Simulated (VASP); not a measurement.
# HfO2 (R3m) in VASP: a series of runs

Runs on HfO2. Level: LDA. Tasks: single point.

Program: VASP 6.6.1. These are calculated values, not measurements. Logs are shortened: lines on timing, memory, paths and dates and some standing lists are left out, and cuts for length are marked.

### 1 The cell of the first run

The structure is trigonal, space group R3m (No. 160). Conventional cell: a = 3.617 Å, b = 3.617 Å, c = 8.859 Å, α = 90.00°, β = 90.00°, γ = 120.00°. Within 2.6 Å of Hf (site symmetry 3m) lie 8 O at 1.95 to 2.35 Å. O (site symmetry 3m) has 4 Hf at 1.95 to 2.32 Å and 6 O at 2.48 to 2.64 Å within 2.7 Å. O (site symmetry 3m) has 4 Hf at 2.17 to 2.35 Å and 6 O at 2.48 to 2.64 Å within 2.9 Å.

### 2 Single point, LDA (shortest bond scaled by 0.88)

Input file INCAR:

```
SYSTEM = HfO2
PREC = Accurate
ENCUT = 600
EDIFF = 1E-6
ISMEAR = -1
SIGMA = 0.03
LREAL = .False.
LASPH = .True.
NELM = 120
ALGO = Normal
ISIF = 2
LWAVE = .False.
LCHARG = .False.
GGA = CA
NBANDS = 18
GGA_COMPAT = .False.
```

Input file KPOINTS:

```
Automatic mesh
0
Gamma
  8 8 8
  0 0 0
```

Input file POSCAR:

```
HfO2
1.0
    0.0000000000      2.5575000000      2.5575000000
    2.5575000000      0.0000000000      2.5575000000
    2.5575000000      2.5575000000      0.0000000000
Hf O
1 2
Direct
   -0.0450000000      0.0150000000      0.0150000000
    0.2950000000      0.2350000000      0.2350000000
    0.7500000000      0.7500000000      0.7500000000
```

Potentials or basis: VASP PAW LDA potentials, release 64 (Hf_pv, O).

Command:

```console
$ cat potpaw_LDA.64/Hf_pv/POTCAR potpaw_LDA.64/O/POTCAR > POTCAR
$ mpirun -np 1 vasp_std > vasp.out
```

OUTCAR:

```text
SYSTEM = HfO2
   PREC = Accurate
   ENCUT = 600
   EDIFF = 1E-6
   ISMEAR = -1
   LREAL = .False.
   LASPH = .True.
   NELM = 120
   ISIF = 2
   GGA = CA

 ion  position               nearest neighbor table
   1  0.955  0.015  0.015-   2 1.95   3 2.17   3 2.17   3 2.17   2 2.32   2 2.32   2 2.32   3 2.35

   2  0.295  0.235  0.235-   1 1.95   1 2.32   1 2.32   1 2.32
   3  0.750  0.750  0.750-   1 2.17   1 2.17   1 2.17   1 2.35

  LATTYP: Found a face centered cubic cell.
 ALAT       =     5.1150000000

  Lattice vectors:

 A1 = (   0.0000000000,   2.5575000000,   2.5575000000)
 A2 = (   2.5575000000,   0.0000000000,   2.5575000000)
 A3 = (   2.5575000000,   2.5575000000,   0.0000000000)

Analysis of symmetry for initial positions (statically):
=====================================================================
 Subroutine PRICEL returns:
 Original cell was already a primitive cell.

 Routine SETGRP: Setting up the symmetry group for a
 face centered cubic supercell.

 Subroutine GETGRP returns: Found  6 space group operations
 (whereof  6 operations were pure point group operations)
 out of a pool of 48 trial point group operations.

The static configuration has the point symmetry C_3v.

Analysis of symmetry for dynamics (positions and initial velocities):
=====================================================================
 Subroutine PRICEL returns:
 Original cell was already a primitive cell.

 Routine SETGRP: Setting up the symmetry group for a
 face centered cubic supercell.

 Subroutine GETGRP returns: Found  6 space group operations
 (whereof  6 operations were pure point group operations)
 out of a pool of 48 trial point group operations.

The dynamic configuration has the point symmetry C_3v.

 Subroutine INISYM returns: Found  6 space group operations
 (whereof  6 operations are pure point group operations),
 and found     1 'primitive' translations

----------------------------------------------------------------------------------------

                                     Primitive cell

  volume of cell :      33.4562

  direct lattice vectors                    reciprocal lattice vectors
     0.000000000  2.557500000  2.557500000    -0.195503421  0.195503421  0.195503421
     2.557500000  0.000000000  2.557500000     0.195503421 -0.195503421  0.195503421
     2.557500000  2.557500000  0.000000000     0.195503421  0.195503421 -0.195503421

  length of vectors
     3.616851186  3.616851186  3.616851186     0.338621859  0.338621859  0.338621859

  position of ions in fractional coordinates (direct lattice)
     0.955000000  0.015000000  0.015000000
     0.295000000  0.235000000  0.235000000
     0.750000000  0.750000000  0.750000000

  ion indices of the primitive-cell ions
   primitive index   ion index
                 1           1
                 2           2
                 3           3

----------------------------------------------------------------------------------------

 KPOINTS: Automatic mesh

Automatic generation of k-mesh.
 Grid dimensions read from file:
 generate k-points for:    8    8    8

 Generating k-lattice:

  Cartesian coordinates                     Fractional coordinates (reciprocal lattice)
    -0.024437928  0.024437928  0.024437928     0.125000000  0.000000000  0.000000000
     0.024437928 -0.024437928  0.024437928     0.000000000  0.125000000  0.000000000
     0.024437928  0.024437928 -0.024437928     0.000000000  0.000000000  0.125000000

  Length of vectors
     0.042327732  0.042327732  0.042327732

  Shift w.r.t. Gamma in fractional coordinates (k-lattice)
     0.000000000  0.000000000  0.000000000

 Subroutine IBZKPT returns following result:
 ===========================================

 Found     65 irreducible k-points:

 Following reciprocal coordinates:
            Coordinates               Weight
  0.000000  0.000000  0.000000      1.000000
  0.125000  0.000000  0.000000      2.000000
  0.000000  0.125000  0.000000      6.000000
  0.250000  0.000000  0.000000      2.000000
  0.000000  0.250000  0.000000      6.000000
  0.375000  0.000000  0.000000      2.000000
[... 16 lines left out ...]
 -0.250000  0.125000  0.000000      6.000000
  0.000000 -0.250000  0.125000     12.000000
 [... further k-points ...]
   k-points           NKPTS =     65   k-points in BZ     NKDIM =     65   number of bands    NBANDS=     18
   number of dos      NEDOS =    301   number of ions     NIONS =      3
   total plane-waves  NPLWV =  27000
   dimension x,y,z NGX =    30 NGY =   30 NGZ =   30
   dimension x,y,z NGXF=    60 NGYF=   60 NGZF=   60
   ions per type =               1   2
   NGX,Y,Z   is equivalent  to a cutoff of  13.79, 13.79, 13.79 a.u.
   NGXF,Y,Z  is equivalent  to a cutoff of  27.58, 27.58, 27.58 a.u.
 SYSTEM =  HfO2
   PREC   = accura    normal or accurate (medium, high low for compatibility)
   ISTART =      0    job   : 0-new  1-cont  2-samecut
   ICHARG =      2    charge: 1-file 2-atom 10-const
   ISPIN  =      1    spin polarized calculation?
   LNONCOLLINEAR =      F non collinear calculations
   LSORBIT =      F    spin-orbit coupling
   LASPH  =      T    aspherical Exc in radial PAW
   ENCUT  =  600.0 eV  44.10 Ry    6.64 a.u.   7.22  7.22  7.22*2*pi/ulx,y,z
   NELM   =    120;   NELMIN=  2; NELMDL= -5     # of ELM steps
   EDIFF  = 0.1E-05   stopping-criterion for ELM
   LREAL  =      F    real-space projection
   EDIFFG = 0.1E-04   stopping-criterion for IOM
   NSW    =      0    number of steps for IOM
   IBRION =     -1    ionic relax: 0-MD 1-quasi-New 2-CG
   NFREE  =      0    steps in history (QN), initial steepest desc. (CG)
   ISIF   =      2    stress and relaxation
   ISYM   =      2    0-nonsym 1-usesym 2-fastsym
   POTIM  = 0.5000    time-step for ionic-motion
   TEBEG  =    0.0;   TEEND  =   0.0 temperature during run
   PSTRESS=    0.0 pullay stress
   NELECT =      22.0000    total number of electrons
   NUPDOWN=      -1.0000    fix difference up-down
   EMIN   =  10.00;   EMAX   =-10.00  energy-range for DOS
   EFERMI =   0.00;   METHOD = LEGACY
   ISMEAR =    -1;   SIGMA  =   0.03  broadening in eV -4-tet -1-fermi 0-gaus
   EFERMI_NEDOS =   21; number of points for ismear=-14 and -15
   IALGO  =     38    algorithm
   IMIX   =      4    mixing-type and parameters
     AMIX     =   0.40;   BMIX     =  1.00
     AMIX_MAG =   1.60;   BMIX_MAG =  1.00
  volume/ion in A,a.u.               =      11.15        75.26
  Fermi-wavevector in a.u.,A,eV,Ry     =   1.423607  2.690227 27.574337  2.026657
  Thomas-Fermi vector in A             =   2.544186
   LORBIT       =      0    0 simple, 1 ext, 2 COOP (PROOUT), +10 PAW based schemes
   GGA     = CA    functional components
   LHFCALC =     F    Hartree Fock is set to
   AEXX    =    0.0000 exact exchange contribution
   IVDW    =     0    specifies the selected vdW correction
   LEPSILON=     F    determine dielectric tensor
   LRPA    =     F    only Hartree local field effects (RPA)
 non-spin polarized calculation
  energy-cutoff  :      600.00
  volume of cell :       33.46
 maximum number of plane-waves:      1139
 NGX is ok and might be reduce to    30
   NGX = 15   NGY = 15   NGZ = 15

 number of electron      21.9999995 magnetization

 Free energy of the ion-electron system (eV)
  ---------------------------------------------------
  ext. energy  EPLUGINS =         0.00000000
  ---------------------------------------------------
  free energy    TOTEN  =       -32.69132056 eV

  energy without entropy =      -32.69132056  energy(sigma->0) =      -32.69132056

 E-fermi :   4.4488     XC(G=0): -12.1557

 val. band max:        3.8061531608   @ k =   0.5000   0.5000   0.0000
 cond. band min:       7.4891671294   @ k =   0.5000   0.5000   0.0000
 fundamental gap:      3.6830139686
 Fermi energy:         4.4487563771

 k-point     1 :       0.0000    0.0000    0.0000
  band No.  band energies     occupation
      1     -25.7724      2.00000
      2     -25.6967      2.00000
      3     -25.6967      2.00000
      4     -14.5084      2.00000
      5     -11.6169      2.00000
      6      -1.4124      2.00000
[... 10 lines left out ...]
     17      14.0665      0.00000
     18      16.4241      0.00000

 k-point     2 :       0.1250    0.0000    0.0000
  band No.  band energies     occupation
      1     -25.8420      2.00000
      2     -25.7040      2.00000
      3     -25.7040      2.00000
      4     -14.2776      2.00000
      5     -11.7822      2.00000
      6      -1.2153      2.00000
[... 10 lines left out ...]
     17      13.5046      0.00000
     18      16.4204      0.00000

 k-point     3 :       0.0000    0.1250    0.0000
  band No.  band energies     occupation
      1     -25.7988      2.00000
      2     -25.7400      2.00000
      3     -25.7033      2.00000
      4     -14.3160      2.00000
      5     -11.7538      2.00000
      6      -1.4969      2.00000
[... 10 lines left out ...]
     17      14.1464      0.00000
     18      16.4171      0.00000

 k-point     4 :       0.2500    0.0000    0.0000
  band No.  band energies     occupation
      1     -26.0032      2.00000
      2     -25.7216      2.00000
      3     -25.7216      2.00000
      4     -13.7182      2.00000
      5     -12.1220      2.00000
      6      -0.7918      2.00000
[... 10 lines left out ...]
     17      13.3306      0.00000
     18      16.2694      0.00000

 k-point     5 :       0.0000    0.2500    0.0000
  band No.  band energies     occupation
      1     -25.9211      2.00000
      2     -25.7805      2.00000
      3     -25.7191      2.00000
      4     -13.8597      2.00000
      5     -12.0334      2.00000
      6      -1.2016      2.00000
[... 10 lines left out ...]
     17      13.9525      0.00000
     18      16.0132      0.00000

 k-point     6 :       0.3750    0.0000    0.0000
  band No.  band energies     occupation
      1     -26.1561      2.00000
      2     -25.7391      2.00000
      3     -25.7391      2.00000
      4     -13.2229      2.00000
      5     -12.3124      2.00000
      6      -0.3595      2.00000
[... 10 lines left out ...]
     17      13.7445      0.00000
     18      15.5670      0.00000

 k-point     7 :       0.0000    0.3750    0.0000
  band No.  band energies     occupation
      1     -26.0543      2.00000
      2     -25.8033      2.00000
      3     -25.7347      2.00000
      4     -13.4566      2.00000
      5     -12.2011      2.00000
      6      -0.7875      2.00000
[... 10 lines left out ...]
     17      13.6143      0.00000
     18      15.5267      0.00000

 k-point     8 :       0.5000    0.0000    0.0000
  band No.  band energies     occupation
      1     -26.2172      2.00000
      2     -25.7463      2.00000
      3     -25.7463      2.00000
      4     -13.1074      2.00000
      5     -12.2748      2.00000
      6      -0.1922      2.00000
[... 10 lines left out ...]
     17      13.3326      0.00000
     18      15.8551      0.00000
[... 229 lines left out ...]
     17      13.7768      0.00000
     18      15.8020      0.00000

 k-point    20 :      -0.3750    0.1250    0.0000
  band No.  band energies     occupation
      1     -26.1703      2.00000
      2     -25.7902      2.00000
      3     -25.7456      2.00000
      4     -13.0371      2.00000
      5     -12.3606      2.00000
      6      -0.6650      2.00000
[... 10 lines left out ...]
     17      13.8884      0.00000
     18      15.8784      0.00000

 k-point    21 :       0.0000   -0.3750    0.1250
  band No.  band energies     occupation
      1     -26.0634      2.00000
      2     -25.8381      2.00000
      3     -25.7634      2.00000
      4     -13.2595      2.00000
      5     -12.2757      2.00000
      6      -0.9794      2.00000
[... 10 lines left out ...]
     17      13.6585      0.00000
     18      15.7751      0.00000

 k-point    22 :       0.1250    0.0000   -0.3750
  band No.  band energies     occupation
      1     -26.0760      2.00000
      2     -25.8542      2.00000
      3     -25.7421      2.00000
      4     -13.2209      2.00000
      5     -12.2906      2.00000
      6      -0.8445      2.00000
[... 10 lines left out ...]
     17      13.9878      0.00000
     18      15.8045      0.00000

 k-point    23 :      -0.2500    0.1250    0.0000
  band No.  band energies     occupation
      1     -26.0560      2.00000
      2     -25.7746      2.00000
      3     -25.7257      2.00000
      4     -13.4011      2.00000
      5     -12.2789      2.00000
      6      -0.8880      2.00000
[... 10 lines left out ...]
     17      13.7958      0.00000
     18      16.1056      0.00000

 k-point    24 :       0.0000   -0.2500    0.1250
  band No.  band energies     occupation
      1     -25.9581      2.00000
      2     -25.8230      2.00000
      3     -25.7450      2.00000
      4     -13.5772      2.00000
      5     -12.1802      2.00000
      6      -1.1323      2.00000
[... 10 lines left out ...]
     17      13.7809      0.00000
     18      16.0509      0.00000

 [... further k-points ...]

------------------------ aborting loop because EDIFF is reached ----------------------------------------

  FORCE on cell =-STRESS in cart. coord.  units (eV):
  Direction    XX          YY          ZZ          XY          YZ          ZX
  --------------------------------------------------------------------------------------
  -------------------------------------------------------------------------------------
  Total       -2.7280181     -2.7280181     -2.7280181     -1.0126554      1.0126554     -1.0126554
  in kB     -130.6414241   -130.6414241   -130.6414241    -48.4948178     48.4948178    -48.4948178
  external PRESSURE =    -130.6414241 kB  Pullay stress =       0.0000000 kB

 VOLUME and BASIS-vectors are now :
 -----------------------------------------------------------------------------
  energy-cutoff  :      600.00
  volume of cell :       33.46
      direct lattice vectors                 reciprocal lattice vectors
     0.000000000  2.557500000  2.557500000    -0.195503421  0.195503421  0.195503421
     2.557500000  0.000000000  2.557500000     0.195503421 -0.195503421  0.195503421
     2.557500000  2.557500000  0.000000000     0.195503421  0.195503421 -0.195503421

 POSITION                                       TOTAL-FORCE (eV/Angst)
 -----------------------------------------------------------------------------------
      0.07673      2.48077      2.48077        -0.992174      0.992174      0.992174
      1.20202      1.35548      1.35548         1.541124     -1.541124     -1.541124
      3.83625      3.83625      3.83625        -0.548951      0.548951      0.548951
 -----------------------------------------------------------------------------------
    total drift:                                0.000030     -0.000030     -0.000030

  FREE ENERGIE OF THE ION-ELECTRON SYSTEM (eV)
  ---------------------------------------------------
  free  energy   TOTEN  =       -32.6913205575 eV

  energy  without entropy=      -32.6913205575  energy(sigma->0) =      -32.69132056
```

It took 59 s on 1 thread of Intel Xeon 8481C, shared host; peak memory 0.18 GiB.

Results:

* Free energy: -32.6913 eV
* Pressure: -13.1 GPa
* Largest force: 2.669 eV/Å
* Band gap on the k mesh: 3.68 eV

Forces on the atoms (eV/Å):
```
Hf  -0.992  0.992  0.992
O    1.541 -1.541 -1.541
O   -0.549  0.549  0.549
```

Stress tensor (GPa, compression positive):
```
-13.06  -4.85  -4.85
 -4.85 -13.06   4.85
 -4.85   4.85 -13.06
```

Caveat: the cell differs from its parent crystal (shortest bond scaled by 0.88); the cell stands under tension; spin-orbit coupling is left out, which moves the levels of the heavy elements; forces of over 1 eV/Å act on the atoms, so gaps and moduli don't describe the material at rest.

[end of part 1 of 2]
